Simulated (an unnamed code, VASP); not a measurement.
# WC in VASP and in the unnamed code

```
W C
1.0
     2.91406    0.00000    0.00000
     0.00000    2.91406    0.00000
     0.00000    0.00000    4.32176
W C
1 1
Direct
  0.50000 0.50000 0.50000
  0.00000 0.00000 0.00000
```

Alike in both runs: task relaxation of cell and atoms; functional PBE; k mesh 7 × 7 × 5; occupations gaussian, width 0.2 eV; no spin polarisation.

|  | VASP | unnamed code |
| --- | --- | --- |
| version | VASP 6.6.1 | unnamed code |
| potentials or method | VASP PAW PBE potentials, release 64 (W_sv, C), cutoff 600 eV | scalar-relativistic, plane waves, PAW |
| valence electrons in the cell | 18 | 18 |

```csv
,VASP,unnamed code,unnamed code less VASP
"gap on the k mesh at the Fermi level, each at its own relaxed structure (eV)",none,none,-
relaxed volume (Å³/atom),10.16,10.14,-0.026
relaxed cell length with the largest relative difference (Å),2.732,2.729,-0.0028
```

A gap of «none» marks a metal or a gap that the smearing closes.

Spin-orbit coupling is off throughout. Noted on VASP's run: the volume moved by over 15 %.

Time and hardware:

- unnamed code: 11 s of wall time on 1 thread of an Arm Neoverse V2, started by `dft run input.yaml --threads 1 --pin off --max-ram 2560MiB --backend cpu --events-out ev --progress --plain --runs-dir out`.

Each run was timed once on a shared host, so it is rough. The unnamed code's time covers its whole relaxation, of 12 steps. The unnamed code was a development build. These times show the scale of the cost.
